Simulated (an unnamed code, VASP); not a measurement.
**One calculation of Ga, two programs**

The input INCAR:

```
PREC = Accurate
ENCUT = 520
EDIFF = 1E-6
ISMEAR = 0
SIGMA = 0.15
LREAL = False
LASPH = True
NELM = 80
ALGO = Fast
ISIF = 2
LWAVE = False
LCHARG = False
GGA = PS
NBANDS = 12
```

KPOINTS

```
regular mesh
0
Gamma
  26 26 26
```

The input POSCAR:

```
Ga
1.0
   -1.4435699467      1.4435699467      2.1084757965
    1.4435699467     -1.4435699467      2.1084757965
    1.4435699467      1.4435699467     -2.1084757965
Ga
1
Direct
    0.0000000000      0.0000000000      0.0000000000
```

Input for the unnamed code:

```yaml
crystal:
  lattice:
    - [-1.4435699467, 1.4435699467, 2.1084757965]
    - [1.4435699467, -1.4435699467, 2.1084757965]
    - [1.4435699467, 1.4435699467, -2.1084757965]
  atoms:
    - { symbol: Ga, position: [0.0, 0.0, 0.0] }
basis:
  ecutwfc: 420
kpoints:
  mp_grid: { grid: [26, 26, 26] }
hamiltonian:
  xc: pbesol
scf:
  occupations: { method: gaussian, width: 0.15 }
output:
  forces: true
  stress: true
  eigenvalues: true
```

Alike in both runs: task single point; functional PBEsol; k mesh 26 × 26 × 26; occupations gaussian, width 0.15 eV; no spin polarisation.

```csv
,VASP,unnamed code
version,VASP 6.6.1,unnamed code
potentials or method,"VASP PAW PBE potentials, release 64 (Ga_d)","scalar-relativistic, plane waves, PAW"
plane-wave cutoff (eV),520,420
valence electrons in the cell,13,13
```

```tsv
	VASP	unnamed code	unnamed code less VASP
gap on the k mesh at the Fermi level (eV)	none	none	-
pressure (GPa)	0.6	0.5	-0.14
traceless stress, the component that is largest in VASP (GPa)	0.14	0.15	+0.004
```

VASP's potentials were made for PBE, not for PBEsol. A gap of «none» marks a metal or a gap that the smearing closes.

How long it took:

|  | unnamed code | VASP |
| --- | --- | --- |
| wall time | 16 s | not given |
| run on | 1 thread | 1 core |
| processor | Arm Neoverse V2 | Intel Xeon 6975P-C (Granite Rapids) |
| launch command | `dft run input.yaml --threads 1 --pin off --max-ram 2560MiB --backend cpu --events-out ev --progress --plain --runs-dir out` | `mpirun -np 1 vasp_std > vasp.out` |

Each run was timed once on a shared host, so it is rough. A time includes anything else that the run computed. The unnamed code was a development build.
